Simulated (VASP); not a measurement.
Set up this calculation in VASP 6.6.1, as the native input.

```yaml
Task: single point
Functional: PBEsol
Potentials_or_basis: VASP PAW PBE potentials, release 64 (Lu)
Cutoff: 520 eV
k_mesh: 17 × 17 × 10
Occupations: fermi-dirac, width 0.1 eV
Spin: no spin polarisation
Dipole_correction: no
Further_INCAR_settings: ALGO = Normal; EDIFF = 1e-07; NBANDS = 32
```

The structure of Lu lies in POSCAR:

```
Lu
1.0
    3.5765023380      0.0000000000      0.0000000000
   -1.7882511690      3.0973418814      0.0000000000
    0.0000000000      0.0000000000      5.5682894442
Lu
2
Direct
    0.3333333333      0.6666666667      0.2500000000
    0.6666666667      0.3333333333      0.7500000000
```

The input as run:

INCAR

```
ALGO     = Normal         # electronic algorithm
EDIFF    = 1E-7           # SCF threshold, eV
ENCUT    = 520            # plane-wave cutoff, eV
GGA      = PS             # functional
ISIF     = 2              # what is computed and relaxed
ISMEAR   = -1             # smearing method
LASPH    = T              # aspherical terms in the spheres
LCHARG   = T              # write CHGCAR
LELF     = T              # ELF
LREAL    = F              # projectors in reciprocal space
LVHAR    = T            
LWAVE    = F              # write WAVECAR
NBANDS   = 32             # bands
NELM     = 60             # most SCF steps
PREC     = Accurate       # precision mode
SIGMA    = 0.1            # smearing width, eV
```

KPOINTS

```
k-points
0
Gamma
  17 17 10
```

Potentials or basis: VASP PAW PBE potentials, release 64 (Lu).

Run with:

```sh
$ cat potpaw_PBE.64/Lu/POTCAR > POTCAR
$ mpirun -np 1 vasp_std > vasp.out
```

Results of the run:

```json
{"Pressure": "-4.5 GPa", "Band gap on the k mesh": "zero (bands 25 and 26 overlap by 1.76 eV)"}
```

Caveat: the cell stands under tension; the PAW data sets were made with another functional, which shifts forces and pressure a little; spin-orbit coupling is left out, which moves the levels of the heavy elements.

Wall time 12 min on 1 thread of Intel Xeon 8481C (shared host), peak memory 0.43 GiB.
